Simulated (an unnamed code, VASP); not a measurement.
One calculation of Li2TaO3, two programs

```xyz
6
Lattice="4.8052 0.0000 0.0000 -2.4026 4.1614 0.0000 0.0000 0.0000 2.6373" Properties=species:S:1:pos:R:3 pbc="T T T"
Li    2.4026    1.3871    0.0000
Li    0.0000    2.7743    0.0000
Ta    0.0000    0.0000    0.0000
O     2.4026    0.0000    1.3186
O     1.2013    2.0807    1.3186
O    -1.2013    2.0807    1.3186
```

Change from the starting cell: species swapped into the CeAl3Pd2 type (P6/mmm, No. 191).

Alike in both runs: functional PBE; k mesh 12 × 12 × 14; occupations gaussian, width 0.1 eV; collinear spin.

The unnamed code relaxed the structure, and its values are those at the end. VASP's run is a single point on that final structure, the one shown.

|  | VASP | unnamed code |
| --- | --- | --- |
| version | VASP 6.6.1 | unnamed code |
| potentials or method | VASP PAW PBE potentials, release 64 (Li_sv, Ta_pv, O) | scalar-relativistic, plane waves, PAW |
| plane-wave cutoff (eV) | 750 | 420 |
| valence electrons in the cell | 35 | 37 |

|  | VASP | unnamed code | unnamed code less VASP |
| --- | --- | --- | --- |
| gap on the k mesh at the Fermi level (eV) | none | none | - |
| pressure (GPa) | -0.4 | 0.0 | +0.45 |
| net moment per atom (μB) | 0.00 | 0.11 | +0.114 |
| size of the moment on the site where the two differ most (μB) | 0.00 | 0.23 | +0.231 |

The net moments are unlike, so the other rows may belong to different states. Site moments also hang on the region over which each program counts them. A gap of «none» marks a metal or a gap that the smearing closes. VASP's potentials hold 35 valence electrons a cell and the unnamed code's 37, so a difference there can come from the potentials and not from the codes.

Neither program's run includes spin-orbit coupling.

How long it took:

- unnamed code: 262 s of wall time on 1 thread of an Intel Xeon at 2.5 GHz (Skylake/Cascade Lake), started by `dft run input.yaml --threads 1 --pin off --max-ram 2560MiB --backend cpu --events-out ev --progress --plain --runs-dir out`.

Each time is that of a single run on a host shared with other jobs, which can slow it. The unnamed code's time covers its whole relaxation, of 5 steps. The unnamed code was a development build.
